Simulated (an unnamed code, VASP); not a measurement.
**Sn4AsSe: VASP beside the unnamed code**

```xyz
6
Lattice="4.1500 0.0000 0.0000 -2.0750 3.5940 0.0000 0.0000 0.0000 10.5000" Properties=species:S:1:pos:R:3 pbc="T T T"
Sn    0.0000    0.0000    0.0000
Sn    2.0750    1.1980    3.3600
Sn    0.0000    2.3960    6.6675
Sn    2.0750    1.1980    8.6100
As    0.0000    2.3960    1.6275
Se    0.0000    0.0000    4.9875
```

Alike in both runs: task relaxation of cell and atoms; functional PBE; k mesh 5 × 5 × 2; occupations gaussian, width 0.2 eV; no spin polarisation.

|  | VASP | unnamed code |
| --- | --- | --- |
| version | VASP 6.6.1 | unnamed code |
| potentials or method | VASP PAW PBE potentials, release 64 (Sn_d, As, Se) | scalar-relativistic, plane waves, PAW |
| plane-wave cutoff (eV) | 600 | 420 |
| valence electrons in the cell | 67 | 87 |

VASP gave:

* gap on the k mesh at the Fermi level, each at its own relaxed structure (eV): none
* relaxed volume (Å³/atom): 27.19
* relaxed length of the cell vector where the two differ most in proportion (Å): 11.160

Q: Estimate the unnamed code's values.

A: gap on the k mesh at the Fermi level, each at its own relaxed structure (eV): none; relaxed volume (Å³/atom): 27.25; relaxed length of the cell vector where the two differ most in proportion (Å): 11.004.

A gap of «none» marks a metal or a gap that the smearing closes. VASP's potentials hold 67 valence electrons a cell and the unnamed code's 87, so a difference there can come from the potentials and not from the codes.

Cost of the runs:

- unnamed code: 41 s of wall time on 1 thread of an Arm Neoverse V2, started by `dft run input.yaml --threads 1 --pin off --max-ram 2560MiB --backend cpu --events-out ev --progress --plain --runs-dir out`.

Each run was timed once on a host shared with other jobs, which can slow it. The unnamed code's time covers its whole relaxation, of 5 steps. The unnamed code was a development build. These times show the scale of the cost.
